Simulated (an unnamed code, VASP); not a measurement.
**One calculation of Co, two programs**

```
CELL_PARAMETERS angstrom
3.63134 0.00000 0.00000
-1.81567 3.14483 0.00000
0.00000 0.00000 2.20672
ATOMIC_POSITIONS crystal
Co 0.00000 0.00000 0.00000
Co 0.33333 0.66667 0.50000
Co 0.66667 0.33333 0.50000
```

Change from the starting cell: volume scaled by 0.76, PAW files.

Alike in both runs: task single point; functional PBE; k mesh 10 × 10 × 14; occupations fermi-dirac, width 0.05 eV; collinear spin.

|  | VASP | unnamed code |
| --- | --- | --- |
| version | VASP 6.6.1 | unnamed code |
| potentials or method | VASP PAW PBE potentials, release 64 (Co_sv) | PAW with the unnamed code's default frozen-core files, scalar-relativistic |
| plane-wave cutoff (eV) | 690 | 420 |
| valence electrons in the cell | 51 | 51 |

```csv
,VASP,unnamed code,unnamed code less VASP
pressure (GPa),103.7,105.9,+2.24
"traceless stress, the component that is largest in VASP (GPa)",0.10,0.05,-0.050
net moment per atom (μB),1.34,1.34,-0.001
size of the moment on the site where the two differ most (μB),1.33,1.32,-0.006
```

Site moments also hang on the region over which each program counts them. Both programs put the cell under a high pressure, so it lies far from rest at this level.

Noted on VASP's run: the cell as given lies far from equilibrium.

How long it took:

- unnamed code: 20 s of wall time on 2 threads of an Arm Neoverse N1, started by `dft run input.yaml --threads 2 --pin off --max-ram 6144MiB --backend cpu --events-out ev --progress --plain --runs-dir out`.

Each run was timed once on a host shared with other jobs, which can slow it. A time includes anything else that the run computed. The unnamed code was a development build.
